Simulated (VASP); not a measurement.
# ErH (Fm-3m) in VASP: single point with PBEsol

Aim: the single point of ErH with PBEsol.

Program: VASP 6.6.1. These are calculated values, not measurements. Logs are shortened: lines on timing, memory, paths and dates and some standing lists are left out, and cuts for length are marked.

## Step 1: The cell of the first run

The structure is cubic, space group Fm-3m (No. 225). Conventional cell: a = 4.872 Å, b = 4.872 Å, c = 4.872 Å, α = 90.00°, β = 90.00°, γ = 90.00°. Er (site symmetry m-3m) has 6 H at 2.44 Å within 3.2 Å. H (site symmetry m-3m) has 6 Er at 2.44 Å within 3.2 Å.

## Step 2: Single point, PBEsol, collinear spin, ferromagnetic start

File INCAR:

```
PREC     = Accurate       # precision mode
ENCUT    = 520            # plane-wave cutoff, eV
EDIFF    = 1E-6           # SCF threshold, eV
ISMEAR   = -1             # smearing method
SIGMA    = 0.15           # smearing width, eV
LREAL    = False          # projectors in reciprocal space
LASPH    = True           # aspherical terms in the spheres
NELM     = 150            # most SCF steps
ALGO     = Normal         # electronic algorithm
ISIF     = 2              # what is computed and relaxed
LWAVE    = False          # write WAVECAR
LCHARG   = True           # write CHGCAR
ISPIN    = 2              # spin polarisation
MAGMOM   = 2.1 0          # initial moments
LORBIT   = 11             # projections on sites
LMAXMIX  = 6              # l up to which the mixer works
GGA      = PS             # functional
LELF     = True           # ELF
LVHAR    = True         
NBANDS   = 22             # bands
```

File KPOINTS:

```
regular mesh
0
Gamma
  8 8 8
```

File POSCAR:

```
ErH
1.0
    0.0000000000      2.4358500000      2.4358500000
    2.4358500000      0.0000000000      2.4358500000
    2.4358500000      2.4358500000      0.0000000000
Er H
1 1
Direct
    0.0000000000      0.0000000000      0.0000000000
    0.5000000000      0.5000000000      0.5000000000
```

Potentials or basis: VASP PAW PBE potentials, release 64 (Er, H).

Run with:

```
cat potpaw_PBE.64/Er/POTCAR potpaw_PBE.64/H/POTCAR > POTCAR
mpirun -np 1 vasp_std > vasp.out
```

OUTCAR:

```text
PREC = Accurate
   ENCUT = 520
   EDIFF = 1E-6
   ISMEAR = -1
   LREAL = False
   LASPH = True
   NELM = 150
   ISIF = 2
   ISPIN = 2
   LORBIT = 11
   GGA = PS

 ion  position               nearest neighbor table
   1  0.000  0.000  0.000-
   2  0.500  0.500  0.500-

  LATTYP: Found a face centered cubic cell.
 ALAT       =     4.8717000000

  Lattice vectors:

 A1 = (   0.0000000000,   2.4358500000,   2.4358500000)
 A2 = (   2.4358500000,   0.0000000000,   2.4358500000)
 A3 = (   2.4358500000,   2.4358500000,   0.0000000000)

Analysis of symmetry for initial positions (statically):
=====================================================================
 Subroutine PRICEL returns:
 Original cell was already a primitive cell.

 Routine SETGRP: Setting up the symmetry group for a
 face centered cubic supercell.

 Subroutine GETGRP returns: Found 48 space group operations
 (whereof 48 operations were pure point group operations)
 out of a pool of 48 trial point group operations.

The static configuration has the point symmetry O_h .

Analysis of symmetry for dynamics (positions and initial velocities):
=====================================================================
 Subroutine PRICEL returns:
 Original cell was already a primitive cell.

 Routine SETGRP: Setting up the symmetry group for a
 face centered cubic supercell.

 Subroutine GETGRP returns: Found 48 space group operations
 (whereof 48 operations were pure point group operations)
 out of a pool of 48 trial point group operations.

The dynamic configuration has the point symmetry O_h .

Analysis of structural, dynamic, and magnetic symmetry:
=====================================================================
 Subroutine PRICEL returns:
 Original cell was already a primitive cell.

 Routine SETGRP: Setting up the symmetry group for a
 face centered cubic supercell.

 Subroutine GETGRP returns: Found 48 space group operations
 (whereof 48 operations were pure point group operations)
 out of a pool of 48 trial point group operations.

The overall configuration has the point symmetry O_h .

 Subroutine INISYM returns: Found 48 space group operations
 (whereof 48 operations are pure point group operations),
 and found     1 'primitive' translations

----------------------------------------------------------------------------------------

                                     Primitive cell

  volume of cell :      28.9056

  direct lattice vectors                    reciprocal lattice vectors
     0.000000000  2.435850000  2.435850000    -0.205267155  0.205267155  0.205267155
     2.435850000  0.000000000  2.435850000     0.205267155 -0.205267155  0.205267155
     2.435850000  2.435850000  0.000000000     0.205267155  0.205267155 -0.205267155

  length of vectors
     3.444812106  3.444812106  3.444812106     0.355533142  0.355533142  0.355533142

  position of ions in fractional coordinates (direct lattice)
     0.000000000  0.000000000  0.000000000
     0.500000000  0.500000000  0.500000000

  ion indices of the primitive-cell ions
   primitive index   ion index
                 1           1
                 2           2

----------------------------------------------------------------------------------------

 KPOINTS: regular mesh

Automatic generation of k-mesh.
 Grid dimensions read from file:
 generate k-points for:    8    8    8

 Generating k-lattice:

  Cartesian coordinates                     Fractional coordinates (reciprocal lattice)
    -0.025658394  0.025658394  0.025658394     0.125000000  0.000000000  0.000000000
     0.025658394 -0.025658394  0.025658394     0.000000000  0.125000000  0.000000000
     0.025658394  0.025658394 -0.025658394     0.000000000  0.000000000  0.125000000

  Length of vectors
     0.044441643  0.044441643  0.044441643

  Shift w.r.t. Gamma in fractional coordinates (k-lattice)
     0.000000000  0.000000000  0.000000000

 Subroutine IBZKPT returns following result:
 ===========================================

 Found     29 irreducible k-points:

 Following reciprocal coordinates:
            Coordinates               Weight
  0.000000  0.000000  0.000000      1.000000
  0.125000  0.000000  0.000000      8.000000
  0.250000  0.000000  0.000000      8.000000
  0.375000  0.000000  0.000000      8.000000
  0.500000  0.000000  0.000000      4.000000
  0.125000  0.125000  0.000000      6.000000
[... 16 lines left out ...]
  0.500000  0.250000  0.125000     48.000000
 -0.375000  0.250000  0.125000     24.000000
 [... further k-points ...]
   k-points           NKPTS =     29   k-points in BZ     NKDIM =     29   number of bands    NBANDS=     22
   number of dos      NEDOS =    301   number of ions     NIONS =      2
   total plane-waves  NPLWV =  21952
   dimension x,y,z NGX =    28 NGY =   28 NGZ =   28
   dimension x,y,z NGXF=    56 NGYF=   56 NGZF=   56
   ions per type =               1   1
   NGX,Y,Z   is equivalent  to a cutoff of  13.51, 13.51, 13.51 a.u.
   NGXF,Y,Z  is equivalent  to a cutoff of  27.03, 27.03, 27.03 a.u.
 SYSTEM =  unknown system
   PREC   = accura    normal or accurate (medium, high low for compatibility)
   ISTART =      0    job   : 0-new  1-cont  2-samecut
   ICHARG =      2    charge: 1-file 2-atom 10-const
   ISPIN  =      2    spin polarized calculation?
   LNONCOLLINEAR =      F non collinear calculations
   LSORBIT =      F    spin-orbit coupling
   LASPH  =      T    aspherical Exc in radial PAW
   ENCUT  =  520.0 eV  38.22 Ry    6.18 a.u.   6.41  6.41  6.41*2*pi/ulx,y,z
   NELM   =    150;   NELMIN=  2; NELMDL= -5     # of ELM steps
   EDIFF  = 0.1E-05   stopping-criterion for ELM
   LREAL  =      F    real-space projection
   EDIFFG = 0.1E-04   stopping-criterion for IOM
   NSW    =      0    number of steps for IOM
   IBRION =     -1    ionic relax: 0-MD 1-quasi-New 2-CG
   NFREE  =      0    steps in history (QN), initial steepest desc. (CG)
   ISIF   =      2    stress and relaxation
   ISYM   =      2    0-nonsym 1-usesym 2-fastsym
   POTIM  = 0.5000    time-step for ionic-motion
   TEBEG  =    0.0;   TEEND  =   0.0 temperature during run
   PSTRESS=    0.0 pullay stress
   NELECT =      23.0000    total number of electrons
   NUPDOWN=      -1.0000    fix difference up-down
   EMIN   =  10.00;   EMAX   =-10.00  energy-range for DOS
   EFERMI =   0.00;   METHOD = LEGACY
   ISMEAR =    -1;   SIGMA  =   0.15  broadening in eV -4-tet -1-fermi 0-gaus
   EFERMI_NEDOS =   21; number of points for ismear=-14 and -15
   IALGO  =     38    algorithm
   IMIX   =      4    mixing-type and parameters
     AMIX     =   0.40;   BMIX     =  1.00
     AMIX_MAG =   1.60;   BMIX_MAG =  1.00
  volume/ion in A,a.u.               =      14.45        97.53
  Fermi-wavevector in a.u.,A,eV,Ry     =   1.517016  2.866745 31.311609  2.301338
  Thomas-Fermi vector in A             =   2.626328
   LORBIT       =     11    0 simple, 1 ext, 2 COOP (PROOUT), +10 PAW based schemes
   GGA     = PS    functional components
   LHFCALC =     F    Hartree Fock is set to
   AEXX    =    0.0000 exact exchange contribution
   IVDW    =     0    specifies the selected vdW correction
   LEPSILON=     F    determine dielectric tensor
   LRPA    =     F    only Hartree local field effects (RPA)
 spin polarized calculation
  energy-cutoff  :      520.00
  volume of cell :       28.91
 maximum number of plane-waves:       791
 NGX is ok and might be reduce to    28
   NGX = 13   NGY = 13   NGZ = 13

 number of electron      23.0000005 magnetization       2.3802068

 Free energy of the ion-electron system (eV)
  ---------------------------------------------------
  ext. energy  EPLUGINS =         0.00000000
  ---------------------------------------------------
  free energy    TOTEN  =        -9.72188339 eV

  energy without entropy =       -9.19839020  energy(sigma->0) =       -9.46013680

 E-fermi :   3.0522     XC(G=0): -11.1382

 val. band max:        3.0516864153   @ k =   0.3750   0.2500   0.0000
 cond. band min:       3.0532173578   @ k =   0.3750   0.1250   0.0000
 fundamental gap:      0.0015309425
 Fermi energy:         3.0521693181

 spin component 1

 k-point     1 :       0.0000    0.0000    0.0000
  band No.  band energies     occupation
      1     -46.1197      1.00000
      2     -19.8503      1.00000
      3     -19.8503      1.00000
      4     -19.8503      1.00000
      5      -4.8113      1.00000
      6       0.5848      1.00000
[... 14 lines left out ...]
     21      15.1732      0.00000
     22      15.1732      0.00000

 k-point     2 :       0.1250    0.0000    0.0000
  band No.  band energies     occupation
      1     -46.1105      1.00000
      2     -19.9846      1.00000
      3     -19.8655      1.00000
      4     -19.8655      1.00000
      5      -4.3964      1.00000
      6       0.5955      1.00000
[... 542 lines left out ...]
 k-point    24 :      -0.3750    0.2500    0.1250
  band No.  band energies     occupation
      1     -46.0466      1.00000
      2     -20.5747      1.00000
      3     -20.1703      1.00000
      4     -20.0227      1.00000
      5      -1.5026      1.00000
      6       0.7364      1.00000
[... 14 lines left out ...]
     21      17.3572      0.00000
     22      21.7392      0.00000

 [... further k-points ...]

 spin component 2

 k-point     1 :       0.0000    0.0000    0.0000
  band No.  band energies     occupation
      1     -45.0859      1.00000
      2     -19.1090      1.00000
      3     -19.1090      1.00000
      4     -19.1090      1.00000
      5      -4.7884      1.00000
      6       2.8208      0.82380
[... 14 lines left out ...]
     21      15.2865      0.00000
     22      15.2865      0.00000

 k-point     2 :       0.1250    0.0000    0.0000
  band No.  band energies     occupation
      1     -45.0759      1.00000
      2     -19.2562      1.00000
      3     -19.1253      1.00000
      4     -19.1253      1.00000
      5      -4.3638      1.00000
      6       2.7807      0.85930
[... 542 lines left out ...]
 k-point    24 :      -0.3750    0.2500    0.1250
  band No.  band energies     occupation
      1     -45.0057      1.00000
      2     -19.8960      1.00000
      3     -19.4558      1.00000
      4     -19.2951      1.00000
      5      -1.4119      1.00000
      6       1.7987      0.99977
[... 14 lines left out ...]
     21      17.5281      0.00000
     22      21.7903      0.00000

 [... further k-points ...]
[... 5 lines left out ...]
  --------------------------------------------------------------------------------------
  -------------------------------------------------------------------------------------
  Total       -0.2288636     -0.2288636     -0.2288636      0.0000000      0.0000000     -0.0000000
  in kB      -12.6854460    -12.6854460    -12.6854460      0.0000000      0.0000000     -0.0000000
  external PRESSURE =     -12.6854460 kB  Pullay stress =       0.0000000 kB

 VOLUME and BASIS-vectors are now :
 -----------------------------------------------------------------------------
  energy-cutoff  :      520.00
  volume of cell :       28.91
      direct lattice vectors                 reciprocal lattice vectors
     0.000000000  2.435850000  2.435850000    -0.205267155  0.205267155  0.205267155
     2.435850000  0.000000000  2.435850000     0.205267155 -0.205267155  0.205267155
     2.435850000  2.435850000  0.000000000     0.205267155  0.205267155 -0.205267155

 POSITION                                       TOTAL-FORCE (eV/Angst)
 -----------------------------------------------------------------------------------
      0.00000      0.00000      0.00000         0.000000      0.000000     -0.000000
      2.43585      2.43585      2.43585         0.000000      0.000000      0.000000
 -----------------------------------------------------------------------------------
    total drift:                               -0.000000     -0.000000     -0.000000

  FREE ENERGIE OF THE ION-ELECTRON SYSTEM (eV)
  ---------------------------------------------------
  free  energy   TOTEN  =        -9.7218833900 eV

  energy  without entropy=       -9.1983902021  energy(sigma->0) =       -9.46013680

 total charge

# of ion       s       p       d       f       tot
--------------------------------------------------
    1        2.102   5.755   0.486  11.353  19.696
    2        0.499   0.009   0.000   0.000   0.507
--------------------------------------------------
tot          2.601   5.763   0.486  11.353  20.203

 magnetization (x)

# of ion       s       p       d       f       tot
--------------------------------------------------
    1        0.000  -0.022   0.012   2.414   2.404
    2       -0.002  -0.000   0.000   0.000  -0.002
--------------------------------------------------
tot         -0.002  -0.022   0.012   2.414   2.402
```

Wall time 68 s (1 thread of Intel Xeon Platinum 8488C (Sapphire Rapids), shared host); peak memory 0.2 GiB.

Results:

```
Free energy                                           : -9.7219 eV
Pressure                                              : -1.3 GPa
Net moment                                            : 2.38 μB per cell
Site moments                                          : Er +2.40; H -0.00 μB
Valence electrons inside the program's atomic spheres : Er 19.70; H 0.51
```

Caveat: the magnetic or orbital state may not be the lowest; the PAW data sets were made with another functional, which shifts forces and pressure a little; spin-orbit coupling is left out, which moves the levels of the heavy elements; without U or exact exchange the f levels are misplaced, which can close gaps and shift moments and volumes. The state reached can hang on the start; a lower one may exist.
